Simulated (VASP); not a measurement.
# CNO (P1) in VASP: single point with PBE+D3(BJ)

Aim: the single point of CNO with PBE+D3(BJ).

All numbers are computed with VASP 6.6.1; they aren't measurements. Logs are shortened: lines on timing, memory, paths and dates and some standing lists are left out, and cuts for length are marked.

### Step 1. The cell of the first run

The typed cell holds 24 atoms: a = 5.529 Å, b = 5.529 Å, c = 11.500 Å, α = 90.00°, β = 90.00°, γ = 94.80°.

### Step 2. Single point, PBE+D3(BJ)

File INCAR:

```
  PREC = Accurate
  ENCUT = 520
  EDIFF = 1E-7
  ISMEAR = -1
  SIGMA = 0.05
  LREAL = Auto
  LASPH = T
  NELM = 100
  ALGO = Normal
  ISIF = 2
  LWAVE = F
  LCHARG = F
  GGA = PE
  IVDW = 12
  NBANDS = 78
```

File KPOINTS:

```
Automatic mesh
0
Gamma
  4 4 2
  0.5 0.5 0.5
```

File POSCAR:

```
CNO
1.0
    0.0000000000     -4.0699426948     -3.7421829690
    0.0000000000      4.0699426948     -3.7421829690
   11.5004647361      0.0000000000      0.0000000000
C N O
8 8 8
Direct
    0.6677886420      0.4303206793      0.8722304907
    0.2123429132      0.9684945917      0.8906895708
    0.8010855314      0.5989077462      0.3860087485
    0.2667228160      0.0615577652      0.3830338252
    0.3183168336      0.5375953510      0.1013898157
    0.8132163433      0.0335223186      0.1183766075
    0.1974375188      0.4035264156      0.6056249169
    0.7040759170      0.9601257138      0.6193849695
    0.0655242449      0.8982453061      0.9678374097
    0.5246422953      0.3753497756      0.9526575014
    0.8425538687      0.6774923309      0.4844736389
    0.3139625723      0.1897947307      0.4705967215
    0.9620188157      0.0807661129      0.0370804146
    0.4629122951      0.5865791468      0.0171825230
    0.0996969268      0.2692305178      0.5297355489
    0.6711651469      0.8410687676      0.5291561810
    0.8109164049      0.4656791116      0.7986777240
    0.3450325013      0.0236461580      0.8162653610
    0.8238867563      0.5179674613      0.2898373306
    0.2690330078      0.9164263983      0.3022730020
    0.1981027056      0.5410952499      0.1864608996
    0.6697395433      1.0407516467      0.1896944211
    0.2753576151      0.5165408635      0.6841041802
    0.7266675662      0.0867688759      0.7024890894
```

Potentials or basis: VASP PAW PBE potentials, release 64 (C, N, O).

Launch:

```
cat potpaw_PBE.64/C/POTCAR potpaw_PBE.64/N/POTCAR potpaw_PBE.64/O/POTCAR > POTCAR
mpirun -np 1 vasp_std > vasp.out
```

OUTCAR:

```text
PREC = Accurate
   ENCUT = 520
   EDIFF = 1E-7
   ISMEAR = -1
   LREAL = Auto
   LASPH = T
   NELM = 100
   ISIF = 2
   GGA = PE
   IVDW = 12
 IVDW          = 12

 ion  position               nearest neighbor table
   1  0.668  0.430  0.872-  17 1.16  10 1.24
   2  0.212  0.968  0.891-  18 1.15   9 1.24
   3  0.801  0.599  0.386-  19 1.20  11 1.23
   4  0.267  0.062  0.383-  20 1.23  12 1.25
   5  0.318  0.538  0.101-  21 1.18  14 1.27
   6  0.813  0.034  0.118-  22 1.14  13 1.26
[... 8 lines left out ...]
  15  0.100  0.269  0.530-   7 1.24  12 1.46
  16  0.671  0.841  0.529-   8 1.23  11 1.46
  17  0.811  0.466  0.799-   1 1.16
  18  0.345  0.024  0.816-   2 1.15
  19  0.824  0.518  0.290-   3 1.20
  20  0.269  0.916  0.302-   4 1.23
  21  0.198  0.541  0.186-   5 1.18
  22  0.670  0.041  0.190-   6 1.14
  23  0.275  0.517  0.684-   7 1.16
  24  0.727  0.087  0.702-   8 1.19

  LATTYP: Found a base centered orthorhombic cell.
 ALAT       =     7.4843659380
 B/A-ratio  =     1.0875851685
 C/A-ratio  =     1.5365984014

  Lattice vectors:

 A1 = (   0.0000000000,  -4.0699426948,  -3.7421829690)
 A2 = (   0.0000000000,   4.0699426948,  -3.7421829690)
 A3 = (  11.5004647361,   0.0000000000,   0.0000000000)

Analysis of symmetry for initial positions (statically):
=====================================================================
 Subroutine PRICEL returns:
 Original cell was already a primitive cell.

 Routine SETGRP: Setting up the symmetry group for a
 base centered orthorhombic supercell.

 Subroutine GETGRP returns: Found  1 space group operations
 (whereof  1 operations were pure point group operations)
 out of a pool of  8 trial point group operations.

The static configuration has the point symmetry C_1 .

Analysis of symmetry for dynamics (positions and initial velocities):
=====================================================================
 Subroutine PRICEL returns:
 Original cell was already a primitive cell.

 Routine SETGRP: Setting up the symmetry group for a
 base centered orthorhombic supercell.

 Subroutine GETGRP returns: Found  1 space group operations
 (whereof  1 operations were pure point group operations)
 out of a pool of  8 trial point group operations.

The dynamic configuration has the point symmetry C_1 .

 Subroutine INISYM returns: Found  1 space group operations
[... 134 lines left out ...]
   EDIFFG = 0.1E-05   stopping-criterion for IOM
   NSW    =      0    number of steps for IOM
   IBRION =     -1    ionic relax: 0-MD 1-quasi-New 2-CG
   NFREE  =      0    steps in history (QN), initial steepest desc. (CG)
   ISIF   =      2    stress and relaxation
   ISYM   =      2    0-nonsym 1-usesym 2-fastsym
   POTIM  = 0.5000    time-step for ionic-motion
   TEBEG  =    0.0;   TEEND  =   0.0 temperature during run
   PSTRESS=    0.0 pullay stress
   NELECT =     120.0000    total number of electrons
   NUPDOWN=      -1.0000    fix difference up-down
   EMIN   =  10.00;   EMAX   =-10.00  energy-range for DOS
   EFERMI =   0.00;   METHOD = LEGACY
   ISMEAR =    -1;   SIGMA  =   0.05  broadening in eV -4-tet -1-fermi 0-gaus
   EFERMI_NEDOS =   21; number of points for ismear=-14 and -15
   IALGO  =     38    algorithm
   IMIX   =      4    mixing-type and parameters
     AMIX     =   0.40;   BMIX     =  1.00
     AMIX_MAG =   1.60;   BMIX_MAG =  1.00
  volume/ion in A,a.u.               =      14.60        98.50
  Fermi-wavevector in a.u.,A,eV,Ry     =   1.145466  2.164618 17.852112  1.312093
  Thomas-Fermi vector in A             =   2.282155
   LORBIT       =      0    0 simple, 1 ext, 2 COOP (PROOUT), +10 PAW based schemes
   GGA     = PE    functional components
   LHFCALC =     F    Hartree Fock is set to
   AEXX    =    0.0000 exact exchange contribution
   IVDW    =    12    specifies the selected vdW correction
   LEPSILON=     F    determine dielectric tensor
   LRPA    =     F    only Hartree local field effects (RPA)
 non-spin polarized calculation
  energy-cutoff  :      520.00
  volume of cell :      350.31
 maximum number of plane-waves:      9447
 NGX is ok and might be reduce to    42
   NGX = 21   NGY = 21   NGZ = 43

 number of electron     119.9999998 magnetization

 Free energy of the ion-electron system (eV)
  ---------------------------------------------------
  ext. energy  EPLUGINS =         0.00000000
  ---------------------------------------------------
  free energy    TOTEN  =      -180.92785298 eV

  energy without entropy =     -180.92785298  energy(sigma->0) =     -180.92785298

 E-fermi :   0.4641     XC(G=0):  -7.8389

 val. band max:       -0.6966409867   @ k =  -0.1250  -0.1250   0.2500
 cond. band min:       1.7183347387   @ k =   0.1250  -0.1250   0.2500
 fundamental gap:      2.4149757255
 Fermi energy:         0.4641455863

 k-point     1 :       0.1250    0.1250    0.2500
  band No.  band energies     occupation
      1     -23.8082      2.00000
      2     -23.6255      2.00000
      3     -23.5685      2.00000
      4     -23.3594      2.00000
      5     -23.0312      2.00000
      6     -22.9709      2.00000
[... 1189 lines left out ...]
     71       4.7507      0.00000
     72       4.8401      0.00000
 [bands above 72 left out]

------------------------ aborting loop because EDIFF is reached ----------------------------------------

 Edisp (eV)   -1.88872

 E8    (eV) :    -0.4821

  FORCE on cell =-STRESS in cart. coord.  units (eV):
  Direction    XX          YY          ZZ          XY          YZ          ZX
  --------------------------------------------------------------------------------------
  -------------------------------------------------------------------------------------
  Total       0.23143     0.83744     2.72240     1.70998     1.59537     1.72730
  in kB       1.05847     3.83007    12.45097     7.82066     7.29646     7.89984
  external pressure =        5.78 kB  Pullay stress =        0.00 kB

 VOLUME and BASIS-vectors are now :
 -----------------------------------------------------------------------------
  energy-cutoff  :      520.00
  volume of cell :      350.31
      direct lattice vectors                 reciprocal lattice vectors
     0.000000000 -4.069942695 -3.742182969     0.000000000 -0.122851853 -0.133611853
     0.000000000  4.069942695 -3.742182969     0.000000000  0.122851853 -0.133611853
    11.500464736  0.000000000  0.000000000     0.086953008  0.000000000  0.000000000

 POSITION                                       TOTAL-FORCE (eV/Angst)
 -----------------------------------------------------------------------------------
     10.03106     -0.96648     -4.10933         0.809086      0.171304      0.015348
     10.24334      3.07749     -4.41891         2.289064      1.471743      1.622635
      4.43928     -0.82285     -5.23903        -3.423627     -1.660565      0.192648
      4.40507     -0.83501     -1.22849        -2.487807     -2.696823      1.229772
      1.16603      0.89245     -3.20298        -0.158623      0.094014     -1.058797
      1.36139     -3.17331     -3.16865        -4.131997     -2.362481     -2.364034
[... 16 lines left out ...]
      7.86752      0.98160     -2.96343         0.612060      0.365158     -0.779624
      8.07895     -2.60435     -3.04403        -1.169435     -0.584546      0.810099
 -----------------------------------------------------------------------------------
    total drift:                               -0.023368     -0.016109     -0.009705

  FREE ENERGIE OF THE ION-ELECTRON SYSTEM (eV)
  ---------------------------------------------------
  free  energy   TOTEN  =      -182.8165772952 eV

  energy  without entropy=     -182.8165772952  energy(sigma->0) =     -182.81657730
```

It took 10 min on 1 thread of Intel Xeon Platinum 8375C at 2.90GHz (Ice Lake), shared host; peak memory 0.54 GiB.

Results:

| Quantity | Value |
| --- | --- |
| Free energy | -182.8166 eV |
| Pressure | 0.6 GPa |
| Largest force | 5.314 eV/Å |
| Band gap on the k mesh | 2.41 eV (least direct gap 2.42 eV) |
| Dispersion energy per atom | -0.079 eV |

Forces in eV/Å, atoms in the order of the input:
```
C    0.809  0.171  0.015
C    2.289  1.472  1.623
C   -3.424 -1.661  0.193
C   -2.488 -2.697  1.230
C   -0.159  0.094 -1.059
C   -4.132 -2.362 -2.364
C    0.923  0.542  0.351
C    0.019 -0.873 -0.457
N    0.514  0.974 -0.404
N    0.225  0.812 -0.867
N    1.636  2.508 -0.175
N   -1.494  0.330  1.375
N    0.409 -0.642  0.961
N    1.328 -0.236  1.857
N   -0.508 -0.912 -0.643
N    0.047 -0.940  0.005
O   -0.531 -0.022 -0.781
O   -1.933 -0.921 -0.510
O    2.594  1.449  0.425
O    3.264  2.559 -1.856
O   -1.439 -1.060 -0.326
O    2.606  1.636  1.378
O    0.612  0.365 -0.780
O   -1.169 -0.585  0.810
```

Stress tensor (GPa, compression positive):
```
0.11 0.78 0.79
0.78 0.38 0.73
0.79 0.73 1.25
```

Caveat: the atoms stand as in a frame of molecular dynamics; a shifted mesh leaves out Γ, where band edges can lie; forces of over 1 eV/Å act on the atoms, so gaps and moduli don't describe the material at rest. A k mesh can miss the band edges.
